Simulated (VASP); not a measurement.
# GaAs in VASP: further runs

Runs on GaAs. Level: LDA. Tasks: single point.

All numbers are computed with VASP 6.6.1; they aren't measurements. Logs are shortened: lines on timing, memory, paths and dates and some standing lists are left out, and cuts for length are marked.

## (1) The cell of the first run

The cell holds a slab with vacuum, 2 atoms: a = 3.897 Å, b = 3.897 Å, c = 28.000 Å, α = 90.00°, β = 90.00°, γ = 120.00°.

## (2) Single point, LDA

INCAR reads:

```
  ALGO = Normal
  DIPOL = 0.5 0.5 0.500
  EDIFF = 1E-6
  ENCUT = 400
  GGA_COMPAT = False
  IDIPOL = 3
  ISIF = 2
  ISMEAR = 0
  LASPH = True
  LCHARG = False
  LDIPOL = True
  LREAL = False
  LWAVE = False
  NBANDS = 16
  NELM = 120
  NELMDL = -8
  PREC = Accurate
  SIGMA = 0.02
```

KPOINTS reads:

```
k-points
0
Gamma
  12 12 1
```

POSCAR reads:

```
GaAs
1.0
    3.8970000000      0.0000000000      0.0000000000
   -1.9485000000      3.3749009985      0.0000000000
    0.0000000000      0.0000000000     28.0000000000
Ga As
1 1
Direct
    0.3333333333      0.6666666667      0.5000000000
    0.6666666667      0.3333333333      0.5000000000
```

Potentials or basis: VASP PAW LDA potentials, release 64 (Ga_d, As).

Run with:

```bash
cat potpaw_LDA.64/Ga_d/POTCAR potpaw_LDA.64/As/POTCAR > POTCAR
mpirun -np 1 vasp_std > vasp.out
```

OUTCAR:

```text
EDIFF = 1E-6
   ENCUT = 400
   ISIF = 2
   ISMEAR = 0
   LASPH = True
   LREAL = False
   NELM = 120
   NELMDL = -8
   PREC = Accurate

 ion  position               nearest neighbor table
   1  0.333  0.667  0.500-   2 2.25   2 2.25   2 2.25
   2  0.667  0.333  0.500-   1 2.25   1 2.25   1 2.25

  LATTYP: Found a hexagonal cell.
 ALAT       =     3.8970000000
 C/A-ratio  =     7.1850141134

  Lattice vectors:

 A1 = (   3.8970000000,   0.0000000000,   0.0000000000)
 A2 = (  -1.9485000000,   3.3749009985,   0.0000000000)
 A3 = (   0.0000000000,   0.0000000000,  28.0000000000)

Analysis of symmetry for initial positions (statically):
=====================================================================
 Subroutine PRICEL returns:
 Original cell was already a primitive cell.

 Routine SETGRP: Setting up the symmetry group for a
 hexagonal supercell.

 Subroutine GETGRP returns: Found 12 space group operations
 (whereof 12 operations were pure point group operations)
 out of a pool of 24 trial point group operations.

The static configuration has the point symmetry D_3h.

Analysis of symmetry for dynamics (positions and initial velocities):
=====================================================================
 Subroutine PRICEL returns:
 Original cell was already a primitive cell.

 Routine SETGRP: Setting up the symmetry group for a
 hexagonal supercell.

 Subroutine GETGRP returns: Found 12 space group operations
 (whereof 12 operations were pure point group operations)
 out of a pool of 24 trial point group operations.

The dynamic configuration has the point symmetry D_3h.

 Subroutine INISYM returns: Found 12 space group operations
 (whereof 12 operations are pure point group operations),
 and found     1 'primitive' translations

----------------------------------------------------------------------------------------

                                     Primitive cell

  volume of cell :     368.2557

  direct lattice vectors                    reciprocal lattice vectors
     3.897000000  0.000000000  0.000000000     0.256607647  0.148152494  0.000000000
    -1.948500000  3.374900998  0.000000000     0.000000000  0.296304988  0.000000000
     0.000000000  0.000000000 28.000000000     0.000000000  0.000000000  0.035714286

  length of vectors
     3.897000000  3.897000000 28.000000000     0.296304988  0.296304988  0.035714286
[... 78 lines left out ...]
   NSW    =      0    number of steps for IOM
   IBRION =     -1    ionic relax: 0-MD 1-quasi-New 2-CG
   NFREE  =      0    steps in history (QN), initial steepest desc. (CG)
   ISIF   =      2    stress and relaxation
   ISYM   =      2    0-nonsym 1-usesym 2-fastsym
   POTIM  = 0.5000    time-step for ionic-motion
   TEBEG  =    0.0;   TEEND  =   0.0 temperature during run
   PSTRESS=    0.0 pullay stress
   NELECT =      18.0000    total number of electrons
   NUPDOWN=      -1.0000    fix difference up-down
   EMIN   =  10.00;   EMAX   =-10.00  energy-range for DOS
   EFERMI =   0.00;   METHOD = LEGACY
   ISMEAR =     0;   SIGMA  =   0.02  broadening in eV -4-tet -1-fermi 0-gaus
   EFERMI_NEDOS =   21; number of points for ismear=-14 and -15
   IALGO  =     38    algorithm
   IMIX   =      4    mixing-type and parameters
     AMIX     =   0.40;   BMIX     =  1.00
     AMIX_MAG =   1.60;   BMIX_MAG =  1.00
  volume/ion in A,a.u.               =     184.13      1242.56
  Fermi-wavevector in a.u.,A,eV,Ry     =   0.598571  1.131136  4.874798  0.358288
  Thomas-Fermi vector in A             =   1.649726
   LORBIT       =      0    0 simple, 1 ext, 2 COOP (PROOUT), +10 PAW based schemes
   GGA     = CA    functional components
   LHFCALC =     F    Hartree Fock is set to
   AEXX    =    0.0000 exact exchange contribution
   IVDW    =     0    specifies the selected vdW correction
   LEPSILON=     F    determine dielectric tensor
   LRPA    =     F    only Hartree local field effects (RPA)
 non-spin polarized calculation
 Gauss-broadening in eV      SIGMA  =   0.02
  energy-cutoff  :      400.00
  volume of cell :      368.26
 maximum number of plane-waves:      6731
 NGX is ok and might be reduce to    28
   NGX = 13   NGY = 13   NGZ = 91

 number of electron      18.0000000 magnetization

 dipolmoment           0.000000      0.000000      0.000000 electrons x Angstroem

 Free energy of the ion-electron system (eV)
  ---------------------------------------------------
  ext. energy  EPLUGINS =         0.00000000
  ---------------------------------------------------
  free energy    TOTEN  =        -8.39883778 eV

  energy without entropy =       -8.39883778  energy(sigma->0) =       -8.39883778

 E-fermi :  -4.1524     XC(G=0):  -1.6396

 val. band max:       -4.2951972338   @ k =   0.3333   0.3333   0.0000
 cond. band min:      -3.3336880528   @ k =   0.0000   0.0000   0.0000
 fundamental gap:      0.9615091811
 Fermi energy:        -4.1523717538

 k-point     1 :       0.0000    0.0000    0.0000
  band No.  band energies     occupation
      1     -19.5445      2.00000
      2     -19.4280      2.00000
      3     -19.4280      2.00000
      4     -19.2940      2.00000
      5     -19.2940      2.00000
      6     -16.3822      2.00000
[... 338 lines left out ...]
      3     -19.3545      2.00000
      4     -19.3140      2.00000
      5     -19.3030      2.00000
      6     -14.3943      2.00000
[... 8 lines left out ...]
     15       3.6809      0.00000
     16       4.2985      0.00000

------------------------ aborting loop because EDIFF is reached ----------------------------------------

 vacuum level on the upper side and lower side of the slab       (xc-potential included)        -0.008        -0.008

  FORCE on cell =-STRESS in cart. coord.  units (eV):
  Direction    XX          YY          ZZ          XY          YZ          ZX
  --------------------------------------------------------------------------------------
  -------------------------------------------------------------------------------------
  Total        2.4480438      2.4480438     -0.0583402      0.0000000     -0.0000000      0.0000000
  in kB       10.6507524     10.6507524     -0.2538218      0.0000000     -0.0000000      0.0000000
  external PRESSURE =       7.0158943 kB  Pullay stress =       0.0000000 kB

 VOLUME and BASIS-vectors are now :
 -----------------------------------------------------------------------------
  energy-cutoff  :      400.00
  volume of cell :      368.26
      direct lattice vectors                 reciprocal lattice vectors
     3.897000000  0.000000000  0.000000000     0.256607647  0.148152494  0.000000000
    -1.948500000  3.374900998  0.000000000     0.000000000  0.296304988  0.000000000
     0.000000000  0.000000000 28.000000000     0.000000000  0.000000000  0.035714286

 POSITION                                       TOTAL-FORCE (eV/Angst)
 -----------------------------------------------------------------------------------
     -0.00000      2.24993     14.00000         0.000000      0.000000      0.000000
      1.94850      1.12497     14.00000        -0.000000     -0.000000      0.000000
 -----------------------------------------------------------------------------------
    total drift:                                0.000005     -0.000003     -0.000000

  FREE ENERGIE OF THE ION-ELECTRON SYSTEM (eV)
  ---------------------------------------------------
  free  energy   TOTEN  =        -8.3988377799 eV

  energy  without entropy=       -8.3988377799  energy(sigma->0) =       -8.39883778

 vacuum level on the upper side and lower side of the slab         1.076         1.076
```

stdout:

```text
POSCAR found type information on POSCAR GaAs
 POSCAR found :  2 types and       2 ions
 scaLAPACK will be used
 LDA part: xc-table for (Slater(with rela. corr.)+CA(PZ))
 , standard interpolation
 POSCAR, INCAR and KPOINTS ok, starting setup
 FFT: planning ... GRIDC
 FFT: planning ... GRID_SOFT
 FFT: planning ... GRID
 WAVECAR not read
 entering main loop
```

It took 2.5 min on 1 thread of Intel Xeon (Emerald Rapids), shared host; peak memory 0.33 GiB.

Results:

| Quantity | Value |
| --- | --- |
| Free energy | -8.3988 eV |
| Band gap on the k mesh | 0.96 eV (least direct gap 1.69 eV) |

## (3) Single point, LDA

This run uses another cell than the first one.

INCAR reads:

```
  PREC = Accurate
  ENCUT = 400
  EDIFF = 1E-6
  ISMEAR = 0
  SIGMA = 0.02
  LREAL = F
  LASPH = T
  NELM = 120
  ALGO = Normal
  ISIF = 2
  LWAVE = F
  LCHARG = F
  LDIPOL = T
  IDIPOL = 3
  DIPOL = 0.5 0.5 0.500
  NBANDS = 16
  GGA_COMPAT = F
  NELMDL = -8
```

KPOINTS reads:

```
Automatic mesh
0
Gamma
  12 12 1
```

POSCAR reads:

```
GaAs
1.0
    4.1510000000      0.0000000000      0.0000000000
   -2.0755000000      3.5948714511      0.0000000000
    0.0000000000      0.0000000000     28.0000000000
Ga As
1 1
Direct
    0.3333333333      0.6666666667      0.5000000000
    0.6666666667      0.3333333333      0.5000000000
```

Potentials or basis: VASP PAW LDA potentials, release 64 (Ga_d, As).

Run with:

```bash
cat potpaw_LDA.64/Ga_d/POTCAR potpaw_LDA.64/As/POTCAR > POTCAR
mpirun -np 1 vasp_std > vasp.out
```

Wall time 1.9 min (1 thread of Intel Xeon 8481C, shared host); peak memory 0.35 GiB.

It converged, with:

```
Free energy            : -8.3693 eV
Band gap on the k mesh : zero (bands 9 and 10 overlap by 0.63 eV)
```

Levels at points of the mesh, in eV from the Fermi level:
| k point | band 6 | band 7 | band 8 | band 9 | band 10 | band 11 | band 12 | band 13 |
| --- | --- | --- | --- | --- | --- | --- | --- | --- |
| (0.00, 0.00, 0.00) | -11.47 | -1.99 | -0.99 | -0.99 | -0.63 | 4.17 | 4.24 | 4.24 |
| (0.50, 0.00, 0.00) | -10.21 | -6.49 | -2.31 | -0.36 | 1.27 | 2.20 | 6.77 | 6.96 |

## (4) Single point, LDA

This run uses another cell than the first one.

INCAR reads:

```
SYSTEM = GaAs
PREC = Accurate
ENCUT = 400
EDIFF = 1E-6
ISMEAR = 0
SIGMA = 0.02
LREAL = .FALSE.
LASPH = .TRUE.
NELM = 120
ALGO = Normal
ISIF = 2
LWAVE = .FALSE.
LCHARG = .FALSE.
LDIPOL = .TRUE.
IDIPOL = 3
DIPOL = 0.5 0.5 0.500
GGA = CA
NBANDS = 16
GGA_COMPAT = .FALSE.
NELMDL = -8
```

KPOINTS reads:

```
regular mesh
0
G
  12 12 1
  0 0 0
```

POSCAR reads:

```
GaAs
1.0
    4.0240000000      0.0000000000      0.0000000000
   -2.0120000000      3.4848862248      0.0000000000
    0.0000000000      0.0000000000     28.0000000000
Ga As
1 1
Direct
    0.3333333333      0.6666666667      0.5000000000
    0.6666666667      0.3333333333      0.5000000000
```

Run with:

```bash
cat potpaw_LDA.64/Ga_d/POTCAR potpaw_LDA.64/As/POTCAR > POTCAR
mpirun -np 1 vasp_std > vasp.out
```

Wall time 2.5 min (1 thread of Intel Xeon 8481C, shared host); peak memory 0.34 GiB.

It converged, with:

```
Free energy            : -8.4604 eV
Band gap on the k mesh : 0.11 eV (least direct gap 1.00 eV)
```

Levels at points of the mesh, in eV from the valence-band top:
| k point | band 6 | band 7 | band 8 | band 9 | band 10 | band 11 | band 12 | band 13 |
| --- | --- | --- | --- | --- | --- | --- | --- | --- |
| (0.00, 0.00, 0.00) | -11.77 | -2.23 | -0.88 | -0.88 | 0.11 | 4.13 | 4.49 | 4.49 |
| (0.50, 0.00, 0.00) | -10.32 | -6.70 | -2.38 | -0.41 | 1.54 | 2.22 | 6.89 | 7.13 |

Caveat: semilocal functionals underestimate gaps, and a narrow one can read as zero.

## (5) Single point, LDA

This run uses another cell than the first one.

INCAR reads:

```
SYSTEM = GaAs
  ALGO = Normal
  DIPOL = 0.5 0.5 0.500
  EDIFF = 1E-6
  ENCUT = 400
  GGA_COMPAT = .FALSE.
  IDIPOL = 3
  ISIF = 2
  ISMEAR = 0
  LASPH = .TRUE.
  LCHARG = .FALSE.
  LDIPOL = .TRUE.
  LREAL = .FALSE.
  LWAVE = .FALSE.
  NBANDS = 16
  NELM = 120
  NELMDL = -8
  PREC = Accurate
  SIGMA = 0.02
```

KPOINTS reads:

```
k-points
0
G
  12 12 1
  0 0 0
```

POSCAR reads:

```
GaAs
1.0
    3.7700000000      0.0000000000      0.0000000000
   -1.8850000000      3.2649157723      0.0000000000
    0.0000000000      0.0000000000     28.0000000000
Ga As
1 1
Direct
    0.3333333333      0.6666666667      0.5000000000
    0.6666666667      0.3333333333      0.5000000000
```

Run with:

```bash
cat potpaw_LDA.64/Ga_d/POTCAR potpaw_LDA.64/As/POTCAR > POTCAR
mpirun -np 1 vasp_std > vasp.out
```

Wall time 2.3 min (1 thread of Intel Xeon 8481C, shared host); peak memory 0.32 GiB.

The run converged. Its results:

* Free energy: -8.1092 eV
* Band gap on the k mesh: 1.89 eV (least direct gap 2.10 eV)

Levels at points of the mesh, in eV from the valence-band top:
```csv
k point,band 5,band 6,band 7,band 8,band 9,band 10,band 11,band 12,band 13,band 14
"(0.00, 0.00, 0.00)",-14.99,-12.42,-2.81,-0.53,-0.53,1.89,4.05,5.05,5.09,5.09
"(0.50, 0.00, 0.00)",-14.99,-10.56,-7.18,-2.47,-0.54,2.20,2.26,7.14,7.44,8.05
```

## (6) Summary

| cell | gap on the mesh (eV) |
| --- | --- |
| a = 3.897, b = 3.897, c = 28.000 Å, angles 90.0, 90.0, 120.0°, 2 atoms | 0.96 |
| a = 4.151, b = 4.151, c = 28.000 Å, angles 90.0, 90.0, 120.0°, 2 atoms | none |
| a = 4.024, b = 4.024, c = 28.000 Å, angles 90.0, 90.0, 120.0°, 2 atoms | 0.11 |
| a = 3.770, b = 3.770, c = 28.000 Å, angles 90.0, 90.0, 120.0°, 2 atoms | 1.89 |

Alike in all rows: task single point; level LDA; potentials or basis VASP PAW LDA potentials, release 64 (Ga_d, As); no spin polarisation; k mesh 12 × 12 × 1; cutoff (eV) 400; smearing gaussian 0.02 eV.

Caveats: semilocal functionals underestimate gaps, and a narrow one can read as zero (at least some runs).

Absolute energies hang on the potentials; compare differences alone.

The gap in the log of VASP goes by the Fermi energy; the results here count the filled bands.